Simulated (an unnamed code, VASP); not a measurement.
**TlCl: VASP beside the unnamed code**

```xyz
2
Lattice="3.7822 0.0000 0.0000 0.0000 3.7822 0.0000 0.0000 0.0000 3.7822" Properties=species:S:1:pos:R:3 pbc="T T T"
Tl    0.0000    0.0000    0.0000
Cl    1.8911    1.8911    1.8911
```

Change from the starting cell: volume scaled by 0.96.

Alike in both runs: task single point; functional PBEsol; k mesh 7 × 7 × 7; occupations fermi-dirac, width 0.05 eV; no spin polarisation.

|  | VASP | unnamed code |
| --- | --- | --- |
| version | VASP 6.6.1 | unnamed code |
| potentials or method | VASP PAW PBE potentials, release 64 (Tl_d, Cl), cutoff 500 eV | all-electron LAPW, scalar-relativistic |

```tsv
	VASP	unnamed code	unnamed code less VASP
gap on the k mesh at the Fermi level (eV)	2.37	2.36	-0.005
least direct gap on the mesh (eV)	2.37	2.36	-0.005
pressure (GPa)	-0.4	-0.3	+0.07
```

VASP's potentials were made for PBE, not for PBEsol. The unnamed code ran all-electron here, and VASP with PAW potentials.

Spin-orbit coupling is off throughout.

Time and hardware:

- unnamed code: 6.3 s of wall time on 1 thread of an Arm Neoverse V2, started by `dft run input.yaml --threads 1 --pin off --max-ram 3072MiB --backend cpu --events-out ev --progress --plain --runs-dir out`.

Each time is that of a single run on a host shared with other jobs, which can slow it. A time includes anything else that the run computed. The unnamed code was a development build.
